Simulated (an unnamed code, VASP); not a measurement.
B3C2: VASP beside the unnamed code

The input INCAR:

```
SYSTEM = B3C2
PREC = Accurate ; ENCUT = 520
EDIFF = 1E-6 ; ISMEAR = 0
SIGMA = 0.1 ; LREAL = Auto
LASPH = .True. ; NELM = 150
ALGO = Normal ; ISIF = 2
LWAVE = .False. ; LCHARG = .False.
ISPIN = 2 ; MAGMOM = 0 0 0 0 0 0 0 0 0 1 1 1 1 1 1
LORBIT = 11 ; GGA = PE
NBANDS = 42
```

The input KPOINTS:

```
regular mesh
0
Gamma
  6 6 6
  0 0 0
```

File POSCAR:

```
B3C2
1.0
    2.8727923241      1.6586074217      3.9145898654
   -2.8727923241      1.6586074217      3.9145898654
    0.0000000000     -3.3172148433      3.9145898654
B C
9 6
Direct
    0.0128108459      0.3211109555      0.0128108459
    0.3211109555      0.0128108459      0.0128108459
    0.0128108459      0.0128108459      0.3211109555
    0.6757612830      0.2000374264      0.2000374264
    0.2000374264      0.2000374264      0.6757612830
    0.7968600930      0.2720788861      0.7968600930
    0.2720788861      0.7968600930      0.7968600930
    0.7968600930      0.7968600930      0.2720788861
    0.2000374264      0.6757612830      0.2000374264
    0.0461677747      0.5978912107      0.0461677747
    0.5978912107      0.0461677747      0.0461677747
    0.0461677747      0.0461677747      0.5978912107
    0.5073780482      0.5073780482      0.5073780482
    0.3953989999      0.3953989999      0.3953989999
    0.6186283364      0.6186283364      0.6186283364
```

Input for the unnamed code:

```yaml
crystal:
  lattice:
    - [2.8727923241, 1.6586074217, 3.9145898654]
    - [-2.8727923241, 1.6586074217, 3.9145898654]
    - [0.0, -3.3172148433, 3.9145898654]
  atoms:
    - { symbol: B, position: [0.0128108459, 0.3211109555, 0.0128108459] }
    - { symbol: B, position: [0.3211109555, 0.0128108459, 0.0128108459] }
    - { symbol: B, position: [0.0128108459, 0.0128108459, 0.3211109555] }
    - { symbol: B, position: [0.675761283, 0.2000374264, 0.2000374264] }
    - { symbol: B, position: [0.2000374264, 0.2000374264, 0.675761283] }
    - { symbol: B, position: [0.796860093, 0.2720788861, 0.796860093] }
    - { symbol: B, position: [0.2720788861, 0.796860093, 0.796860093] }
    - { symbol: B, position: [0.796860093, 0.796860093, 0.2720788861] }
    - { symbol: B, position: [0.2000374264, 0.675761283, 0.2000374264] }
    - { symbol: C, position: [0.0461677747, 0.5978912107, 0.0461677747], spin: 1.0 }
    - { symbol: C, position: [0.5978912107, 0.0461677747, 0.0461677747], spin: 1.0 }
    - { symbol: C, position: [0.0461677747, 0.0461677747, 0.5978912107], spin: 1.0 }
    - { symbol: C, position: [0.5073780482, 0.5073780482, 0.5073780482], spin: 1.0 }
    - { symbol: C, position: [0.3953989999, 0.3953989999, 0.3953989999], spin: 1.0 }
    - { symbol: C, position: [0.6186283364, 0.6186283364, 0.6186283364], spin: 1.0 }
basis:
  ecutwfc: 420
kpoints:
  mp_grid: { grid: [6, 6, 6] }
hamiltonian:
  xc: pbe
scf:
  occupations: { method: gaussian, width: 0.1 }
  lower_state_search: "off"
output:
  forces: true
  stress: true
  eigenvalues: true
  populations: true
magnetization:
  spin_polarized: true
```

Alike in both runs: task single point; functional PBE; k mesh 6 × 6 × 6; occupations gaussian, width 0.1 eV; collinear spin.

|  | VASP | unnamed code |
| --- | --- | --- |
| version | VASP 6.6.1 | unnamed code |
| potentials or method | VASP PAW PBE potentials, release 64 (B, C) | scalar-relativistic, plane waves, PAW |
| plane-wave cutoff (eV) | 520 | 420 |
| valence electrons in the cell | 51 | 51 |

The unnamed code gave:

```
gap on the k mesh at the Fermi level (eV)                     : none
pressure (GPa)                                                : -0.4
traceless stress, the component that is largest in VASP (GPa) : -0.15
rms of the force components (eV/Å)                            : 0.014
net moment per atom (μB)                                      : 0.04
size of the moment on the site where the two differ most (μB) : 0.06
```

Problem. Estimate VASP's values.

Solution. gap on the k mesh at the Fermi level (eV): none; pressure (GPa): -0.2; traceless stress, the component that is largest in VASP (GPa): 0.03; rms of the force components (eV/Å): 0.013; net moment per atom (μB): 0.04; size of the moment on the site where the two differ most (μB): 0.08.

Site moments also hang on the region over which each program counts them. Atom by atom the forces differ by 0.017 eV/Å (rms over components). A gap of «none» marks a metal or a gap that the smearing closes. The unnamed code's warnings: seeded moment not kept.

Run times:

- unnamed code: 100 s of wall time on 1 thread of an Intel Xeon at 2.5 GHz (Skylake/Cascade Lake), started by `dft run input.yaml --threads 1 --pin off --max-ram 2560MiB --backend cpu --events-out ev --progress --plain --runs-dir out`.

Each time is that of a single run on a shared host, so it is rough. A run may also have computed things that aren't shown. The unnamed code was a development build. These times show the scale of the cost.
